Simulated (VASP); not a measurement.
Al12O: single point with LDA

Al12O, a slab with vacuum:

```
CELL_PARAMETERS angstrom
5.63369 0.00000 0.00000
-2.81684 4.87892 0.00000
0.00000 0.00000 20.03217
ATOMIC_POSITIONS crystal
Al 0.33333 0.16667 0.19968
Al 0.33333 0.66667 0.19968
Al 0.83333 0.16667 0.19968
Al 0.83333 0.66667 0.19968
Al 0.16667 0.33333 0.31281
Al 0.16667 0.83333 0.31281
Al 0.66667 0.33333 0.31281
Al 0.66667 0.83333 0.31281
Al 0.00000 0.00000 0.42592
Al 0.00000 0.50000 0.42592
Al 0.50000 0.00000 0.42592
Al 0.50000 0.50000 0.42592
O 0.16667 0.08333 0.49720
```

- Program: VASP 6.6.1
- Task: single point
- Functional: LDA
- Potentials or basis: VASP PAW LDA potentials, release 64 (Al, O)
- Cutoff: 520 eV
- k mesh: 6 × 6 × 1
- Occupations: gaussian, width 0.1 eV
- Spin: no spin polarisation

* Largest force: 2.565 eV/Å
* Band gap on the k mesh: zero (bands 21 and 22 overlap by 0.70 eV)

Forces on the atoms (eV/Å):
```
Al   0.046  0.026 -0.057
Al  -0.046 -0.026 -0.154
Al  -0.014 -0.004 -0.144
Al  -0.010 -0.010 -0.144
Al  -0.041  0.007  0.185
Al  -0.015 -0.039  0.185
Al  -0.012 -0.007  0.007
Al   0.025  0.015 -0.033
Al  -1.367 -0.789 -1.178
Al  -0.125 -0.072 -0.065
Al  -0.378 -0.104  0.604
Al  -0.279 -0.275  0.604
O    2.215  1.279  0.191
```

Levels at points of the mesh, in eV from the Fermi level:
```tsv
k point	band 19	band 20	band 21	band 22	band 23	band 24
(0.00, 0.00, 0.00)	-2.19	-1.70	-0.34	-0.23	-0.15	0.47
(0.50, 0.00, 0.00)	-0.55	-0.49	-0.24	0.15	0.96	1.26
(0.00, 0.50, 0.00)	-0.56	-0.39	-0.14	0.08	0.97	1.20
```

It took 4.9 min on 1 thread of Intel(R) Xeon(R) 6975P-C (Granite Rapids), with other jobs on the host, peak memory 0.52 GiB.
